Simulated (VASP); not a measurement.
# Lu2PCl (P1) in VASP: single point with r2SCAN

Aim: the single point of Lu2PCl with r2SCAN.

All numbers are computed with VASP 6.6.1; they aren't measurements. Logs are shortened: lines on timing, memory, paths and dates and some standing lists are left out, and cuts for length are marked.

## Step 1: The cell of the first run

The typed cell holds 4 atoms: a = 4.017 Å, b = 4.082 Å, c = 7.538 Å, α = 72.17°, β = 105.82°, γ = 118.10°.

## Step 2: Single point, r2SCAN

The input, POSCAR:

```
Lu2PCl
1.0
    4.0167766500      0.0490965000     -0.0221381100
   -1.9658696600      3.5765746100      0.0914637200
   -2.0322085000      1.3351404300      7.1354761800
Lu Cl P
2 1 1
Direct
    0.2286760000      0.7726340000      0.6857120000
    0.7711830000      0.2360580000      0.3074640000
    0.9980150000      0.9986080000      0.0011980000
    0.5049370000      0.4950000000      0.4949890000
```

The input, INCAR.step1:

```
ALGO = Normal ; EDIFF = 1E-4
ENCUT = 520 ; GGA = PE
ISMEAR = -5 ; LASPH = T
LCHARG = F ; LREAL = F
LWAVE = T ; NBANDS = 39
NELM = 100 ; PREC = Accurate
SIGMA = 0.0171
```

The input, INCAR.step2:

```
ALGO = Normal ; EDIFF = 1E-6
ENCUT = 520 ; ISIF = 2
ISMEAR = -1 ; ISTART = 1
LASPH = T ; LCHARG = F
LMIXTAU = T ; LORBIT = 11
LREAL = F ; LWAVE = F
METAGGA = R2SCAN ; NBANDS = 39
NELM = 100 ; PREC = Accurate
SIGMA = 0.0171
```

The input, KPOINTS:

```
Automatic mesh
0
Gamma
  5 5 3
  0 0.5 0
```

Potentials or basis: VASP PAW PBE potentials, release 64 (Lu, Cl, P).

Started as:

```sh
$ cat potpaw_PBE.64/Lu/POTCAR potpaw_PBE.64/Cl/POTCAR potpaw_PBE.64/P/POTCAR > POTCAR
$ cp INCAR.step1 INCAR
$ mpirun -np 1 vasp_std > vasp.out
$ cp INCAR.step2 INCAR
$ mpirun -np 1 vasp_std > vasp.out
```

OUTCAR:

```text
EDIFF = 1E-6
   ENCUT = 520
   ISIF = 2
   ISMEAR = -1
   ISTART = 1
   LASPH = T
   LORBIT = 11
   LREAL = F
   METAGGA = R2SCAN
   NELM = 100
   PREC = Accurate

 ion  position               nearest neighbor table
   1  0.229  0.773  0.686-   4 2.68   4 2.72   4 2.76   3 3.22   2 3.49   2 3.56   2 3.67
   2  0.771  0.236  0.307-   4 2.66   4 2.73   4 2.74   3 3.15   3 3.23   1 3.49   1 3.56   1 3.67

   3  0.998  0.999  0.001-   2 3.15   1 3.22   2 3.23
   4  0.505  0.495  0.495-   2 2.66   1 2.68   1 2.72   2 2.73   2 2.74   1 2.76

  LATTYP: Found a triclinic cell.
 ALAT       =     7.0938655473
 B/A-ratio  =     0.5662833138
 C/A-ratio  =     1.2331109983
 COS(alpha) =     0.0045294655
 COS(beta)  =     0.3010818963
 COS(gamma) =     0.8615599429

  Lattice vectors:

 A1 = (  -6.0676836400,  -3.6747676100,  -0.0471875000)
 A2 = (  -4.0167766500,  -0.0490965000,   0.0221381100)
 A3 = (  -0.0186984900,  -4.9608115400,  -7.2048017900)

Analysis of symmetry for initial positions (statically):
=====================================================================
 Subroutine PRICEL returns:
 Original cell was already a primitive cell.

 Routine SETGRP: Setting up the symmetry group for a
 triclinic supercell.

 Subroutine GETGRP returns: Found  1 space group operations
 (whereof  1 operations were pure point group operations)
 out of a pool of  2 trial point group operations.

The static configuration has the point symmetry C_1 .

Analysis of symmetry for dynamics (positions and initial velocities):
=====================================================================
 Subroutine PRICEL returns:
 Original cell was already a primitive cell.

 Routine SETGRP: Setting up the symmetry group for a
 triclinic supercell.

 Subroutine GETGRP returns: Found  1 space group operations
 (whereof  1 operations were pure point group operations)
 out of a pool of  2 trial point group operations.

The dynamic configuration has the point symmetry C_1 .

 Subroutine INISYM returns: Found  1 space group operations
 (whereof  1 operations are pure point group operations),
 and found     1 'primitive' translations

----------------------------------------------------------------------------------------

                                     Primitive cell

  volume of cell :     102.5967

  direct lattice vectors                    reciprocal lattice vectors
     4.016776650  0.049096500 -0.022138110     0.247556278  0.134912223  0.045261059
    -1.965869660  3.576574610  0.091463720    -0.003702698  0.278923566 -0.053244769
    -2.032208500  1.335140430  7.135476180     0.000815515 -0.003156718  0.140967741

  length of vectors
     4.017137690  4.082265924  7.538401135     0.285541559  0.283984280  0.141005440

  position of ions in fractional coordinates (direct lattice)
     0.228676000  0.772634000  0.685712000
     0.771183000  0.236058000  0.307464000
     0.998015000  0.998608000  0.001198000
     0.504937000  0.495000000  0.494989000

  ion indices of the primitive-cell ions
   primitive index   ion index
                 1           1
                 2           2
                 3           3
                 4           4

----------------------------------------------------------------------------------------

 KPOINTS: Automatic mesh

Automatic generation of k-mesh.
 Grid dimensions read from file:
 generate k-points for:    5    5    3

 Generating k-lattice:

  Cartesian coordinates                     Fractional coordinates (reciprocal lattice)
     0.049511256  0.026982445  0.009052212     0.200000000 -0.000000000 -0.000000000
    -0.000740540  0.055784713 -0.010648954     0.000000000  0.200000000  0.000000000
     0.000271838 -0.001052239  0.046989247    -0.000000000 -0.000000000  0.333333333

  Length of vectors
     0.057108312  0.056796856  0.047001813

  Shift w.r.t. Gamma in fractional coordinates (k-lattice)
     0.000000000  0.500000000  0.000000000

 Subroutine IBZKPT returns following result:
 ===========================================

 Found     38 irreducible k-points:

 Following reciprocal coordinates:
            Coordinates               Weight
 -0.000000  0.100000 -0.000000      2.000000
  0.200000  0.100000 -0.000000      2.000000
  0.400000  0.100000  0.000000      2.000000
 -0.400000  0.100000  0.000000      2.000000
 -0.200000  0.100000 -0.000000      2.000000
  0.000000  0.300000 -0.000000      2.000000
[... 16 lines left out ...]
 -0.200000  0.300000  0.333333      2.000000
 -0.000000  0.500000  0.333333      2.000000
 [... further k-points ...]
   k-points           NKPTS =     38   k-points in BZ     NKDIM =     38   number of bands    NBANDS=     39
   number of dos      NEDOS =    301   number of ions     NIONS =      4
   total plane-waves  NPLWV =  50400
   dimension x,y,z NGX =    30 NGY =   30 NGZ =   56
   dimension x,y,z NGXF=    60 NGYF=   60 NGZF=  112
   ions per type =               2   1   1
   NGX,Y,Z   is equivalent  to a cutoff of  12.42, 12.22, 12.35 a.u.
   NGXF,Y,Z  is equivalent  to a cutoff of  24.83, 24.43, 24.70 a.u.
 SYSTEM =  unknown system
   PREC   = accura    normal or accurate (medium, high low for compatibility)
   ISTART =      1    job   : 0-new  1-cont  2-samecut
   ICHARG =      0    charge: 1-file 2-atom 10-const
   ISPIN  =      1    spin polarized calculation?
   LNONCOLLINEAR =      F non collinear calculations
   LSORBIT =      F    spin-orbit coupling
   LASPH  =      T    aspherical Exc in radial PAW
   ENCUT  =  520.0 eV  38.22 Ry    6.18 a.u.   7.47  7.59 14.02*2*pi/ulx,y,z
   NELM   =    100;   NELMIN=  2; NELMDL=  0     # of ELM steps
   EDIFF  = 0.1E-05   stopping-criterion for ELM
   LREAL  =      F    real-space projection
   EDIFFG = 0.1E-04   stopping-criterion for IOM
   NSW    =      0    number of steps for IOM
   IBRION =     -1    ionic relax: 0-MD 1-quasi-New 2-CG
   NFREE  =      0    steps in history (QN), initial steepest desc. (CG)
   ISIF   =      2    stress and relaxation
   ISYM   =      2    0-nonsym 1-usesym 2-fastsym
   POTIM  = 0.5000    time-step for ionic-motion
   TEBEG  =    0.0;   TEEND  =   0.0 temperature during run
   PSTRESS=    0.0 pullay stress
   NELECT =      62.0000    total number of electrons
   NUPDOWN=      -1.0000    fix difference up-down
   EMIN   =  10.00;   EMAX   =-10.00  energy-range for DOS
   EFERMI =   0.00;   METHOD = LEGACY
   ISMEAR =    -1;   SIGMA  =   0.02  broadening in eV -4-tet -1-fermi 0-gaus
   EFERMI_NEDOS =   21; number of points for ismear=-14 and -15
   IALGO  =     38    algorithm
   IMIX   =      4    mixing-type and parameters
     AMIX     =   0.40;   BMIX     =  1.00
     AMIX_MAG =   1.60;   BMIX_MAG =  1.00
  volume/ion in A,a.u.               =      25.65       173.09
  Fermi-wavevector in a.u.,A,eV,Ry     =   1.384079  2.615531 26.064350  1.915676
  Thomas-Fermi vector in A             =   2.508617
   LORBIT       =     11    0 simple, 1 ext, 2 COOP (PROOUT), +10 PAW based schemes
   METAGGA = R2SCAN    functional components
   LHFCALC =     F    Hartree Fock is set to
   AEXX    =    0.0000 exact exchange contribution
   IVDW    =     0    specifies the selected vdW correction
   LEPSILON=     F    determine dielectric tensor
   LRPA    =     F    only Hartree local field effects (RPA)
 non-spin polarized calculation
  energy-cutoff  :      520.00
  volume of cell :      102.60
 maximum number of plane-waves:      2780
 NGX is ok and might be reduce to    30
   NGX = 15   NGY = 15   NGZ = 29

 number of electron      62.0000000 magnetization

 Free energy of the ion-electron system (eV)
  ---------------------------------------------------
  ext. energy  EPLUGINS =         0.00000000
  ---------------------------------------------------
  free energy    TOTEN  =       -97.02235734 eV

  energy without entropy =      -97.02209046  energy(sigma->0) =      -97.02222390

 E-fermi :   4.6025     XC(G=0): -10.4677

 val. band max:        4.5420744575   @ k =  -0.0000   0.1000  -0.0000
 cond. band min:       4.6692146819   @ k =  -0.4000  -0.3000   0.3333
 fundamental gap:      0.1271402243
 Fermi energy:         4.6025184033

 k-point     1 :      -0.0000    0.1000   -0.0000
  band No.  band energies     occupation
      1     -54.6668      2.00000
      2     -54.6333      2.00000
      3     -24.8657      2.00000
      4     -24.6977      2.00000
      5     -24.6496      2.00000
      6     -24.6275      2.00000
[... 31 lines left out ...]
     38       7.2910      0.00000
     39       8.0493      0.00000

 k-point     2 :       0.2000    0.1000   -0.0000
  band No.  band energies     occupation
      1     -54.6656      2.00000
      2     -54.6328      2.00000
      3     -24.8485      2.00000
      4     -24.7295      2.00000
      5     -24.6716      2.00000
      6     -24.6438      2.00000
[... 31 lines left out ...]
     38       7.7183      0.00000
     39       8.2494      0.00000

 k-point     3 :       0.4000    0.1000    0.0000
  band No.  band energies     occupation
      1     -54.6644      2.00000
      2     -54.6322      2.00000
      3     -24.8199      2.00000
      4     -24.7783      2.00000
      5     -24.6899      2.00000
      6     -24.6530      2.00000
[... 832 lines left out ...]
 k-point    23 :      -0.2000    0.3000    0.3333
  band No.  band energies     occupation
      1     -54.6655      2.00000
      2     -54.6327      2.00000
      3     -24.8467      2.00000
      4     -24.7313      2.00000
      5     -24.6727      2.00000
      6     -24.6470      2.00000
[... 31 lines left out ...]
     38       7.6712      0.00000
     39       8.3131      0.00000

 k-point    24 :      -0.0000    0.5000    0.3333
  band No.  band energies     occupation
      1     -54.6648      2.00000
      2     -54.6323      2.00000
      3     -24.8296      2.00000
      4     -24.7802      2.00000
      5     -24.6720      2.00000
      6     -24.6564      2.00000
[... 31 lines left out ...]
     38       7.5989      0.00000
     39       7.9777      0.00000

 [... further k-points ...]

------------------------ aborting loop because EDIFF is reached ----------------------------------------

  FORCE on cell =-STRESS in cart. coord.  units (eV):
  Direction    XX          YY          ZZ          XY          YZ          ZX
  --------------------------------------------------------------------------------------
  -------------------------------------------------------------------------------------
  Total       -4.1565238     -5.1286500     -5.2671667     -0.3485912     -0.4775832      0.0278683
  in kB      -64.9094082    -80.0903971    -82.2535109     -5.4436955     -7.4580698      0.4351990
  external PRESSURE =     -75.7511054 kB  Pullay stress =       0.0000000 kB

 VOLUME and BASIS-vectors are now :
 -----------------------------------------------------------------------------
  energy-cutoff  :      520.00
  volume of cell :      102.60
      direct lattice vectors                 reciprocal lattice vectors
     4.016776650  0.049096500 -0.022138110     0.247556278  0.134912223  0.045261059
    -1.965869660  3.576574610  0.091463720    -0.003702698  0.278923566 -0.053244769
    -2.032208500  1.335140430  7.135476180     0.000815515 -0.003156718  0.140967741

 POSITION                                       TOTAL-FORCE (eV/Angst)
 -----------------------------------------------------------------------------------
     -1.99387      3.69013      4.95849         0.192235     -0.331838     -0.527674
      2.00878      1.29265      2.19842         0.251751     -0.038609      0.439599
      2.04324      3.62219      0.07779         0.003132      0.007352     -0.029327
      0.04919      2.45607      3.56608        -0.447118      0.363095      0.117402
 -----------------------------------------------------------------------------------
    total drift:                               -0.001622     -0.020857     -0.002026

  FREE ENERGIE OF THE ION-ELECTRON SYSTEM (eV)
  ---------------------------------------------------
  free  energy   TOTEN  =       -97.0223573391 eV

  energy  without entropy=      -97.0220904618  energy(sigma->0) =      -97.02222390

 total charge

# of ion       s       p       d       f       tot
--------------------------------------------------
    1        2.182   6.028   0.863  13.992  23.065
    2        2.183   6.031   0.869  13.994  23.076
    3        1.605   3.527   0.000   0.000   5.132
    4        1.001   1.571   0.000   0.000   2.572
--------------------------------------------------
tot          6.970  17.157   1.732  27.985  53.845
```

It took 8.2 min on 1 thread of Intel Xeon Platinum 8488C (Sapphire Rapids), shared host; peak memory 0.32 GiB.

What came out:

| Property | Result |
| --- | --- |
| Free energy | -97.0224 eV |
| Pressure | -7.6 GPa |
| Largest force | 0.652 eV/Å |
| Band gap on the k mesh | zero (bands 31 and 32 overlap by 0.29 eV) |
| Valence electrons inside the program's atomic spheres | Lu 23.07, 23.08; Cl 5.13; P 2.57 |

Forces in eV/Å, atoms in the order of the input:
```
Lu   0.192 -0.332 -0.528
Lu   0.252 -0.039  0.440
Cl   0.003  0.007 -0.029
P   -0.447  0.363  0.117
```

Levels at points of the mesh, in eV from the Fermi level:
| k point | band 28 | band 29 | band 30 | band 31 | band 32 | band 33 | band 34 | band 35 |
| --- | --- | --- | --- | --- | --- | --- | --- | --- |
| (0.00, 0.50, 0.00) | -5.69 | -3.82 | -3.37 | -1.25 | 1.15 | 1.94 | 2.12 | 2.41 |

Caveat: the cell stands under tension; the PAW data sets were made with another functional, which shifts forces and pressure a little; spin-orbit coupling is left out, which moves the levels of the heavy elements; tetrahedron occupations give inexact forces and stress in metals.
